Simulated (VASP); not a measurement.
A run of VASP 6.6.1 is set up as follows.

POSCAR

```
SiC
1.0
    0.0000000000      2.1800000000      2.1800000000
    2.1800000000      0.0000000000      2.1800000000
    2.1800000000      2.1800000000      0.0000000000
Si C
1 1
Direct
    0.0000000000      0.0000000000      0.0000000000
    0.2500000000      0.2500000000      0.2500000000
```

File INCAR.step1:

```
PREC     = Accurate       # precision mode
ENCUT    = 660            # plane-wave cutoff, eV
ISMEAR   = 0              # smearing method
SIGMA    = 0.02           # smearing width, eV
LREAL    = F              # projectors in reciprocal space
LASPH    = T              # aspherical terms in the spheres
NELM     = 120            # most SCF steps
GGA      = PE             # functional
ALGO     = Normal         # electronic algorithm
EDIFF    = 1E-5           # SCF threshold, eV
LWAVE    = T              # write WAVECAR
LCHARG   = F              # write CHGCAR
GGA_COMPAT= F            
IBRION   = 2              # ionic algorithm
ISIF     = 3              # what is computed and relaxed
EDIFFG   = -0.005         # ionic threshold
NELMIN   = 4            
NSW      = 100            # ionic steps
```

The input INCAR.step2:

```
PREC     = Accurate       # precision mode
ENCUT    = 660            # plane-wave cutoff, eV
EDIFF    = 1E-7           # SCF threshold, eV
ISMEAR   = 0              # smearing method
SIGMA    = 0.02           # smearing width, eV
LREAL    = F              # projectors in reciprocal space
LASPH    = T              # aspherical terms in the spheres
NELM     = 120            # most SCF steps
ALGO     = Normal         # electronic algorithm
ISIF     = 3              # what is computed and relaxed
LWAVE    = F              # write WAVECAR
LCHARG   = F              # write CHGCAR
METAGGA  = R2SCAN         # meta-GGA
LMIXTAU  = T            
IBRION   = 2              # ionic algorithm
NSW      = 100            # ionic steps
EDIFFG   = -0.002         # ionic threshold
ISTART   = 1            
GGA_COMPAT= F            
NELMIN   = 4
```

File KPOINTS:

```
regular mesh
0
Gamma
  10 10 10
```

Potentials or basis: VASP PAW PBE potentials, release 64 (Si, C).

Launch:

```bash
$ cat potpaw_PBE.64/Si/POTCAR potpaw_PBE.64/C/POTCAR > POTCAR
$ cp INCAR.step1 INCAR
$ mpirun -np 1 vasp_std > vasp.out
$ cp INCAR.step2 INCAR
$ mpirun -np 1 vasp_std > vasp.out
```

(1) Predict the relaxed volume.

(2) What does it give for the band gap on the k mesh?

(3) Predict the relaxed cell.

(4) What does it give for the space group after relaxing (to 0.1 Å)?

Answers

(1) 10.32 Å³/atom.

(2) 1.73 eV (least direct gap 5.06 eV).

(3) a = 3.079 Å, b = 3.079 Å, c = 3.079 Å, α = 60.00°, β = 60.00°, γ = 60.00°.

(4) F-43m (No. 216).

Caveat: the PAW data sets were made with another functional, which shifts forces and pressure a little.

Timing: the r2SCAN cell relaxation behind this (2 atoms in its input) took 2.2 min (wall time) on one MPI rank of Intel Xeon 8481C. The host was shared with other jobs.
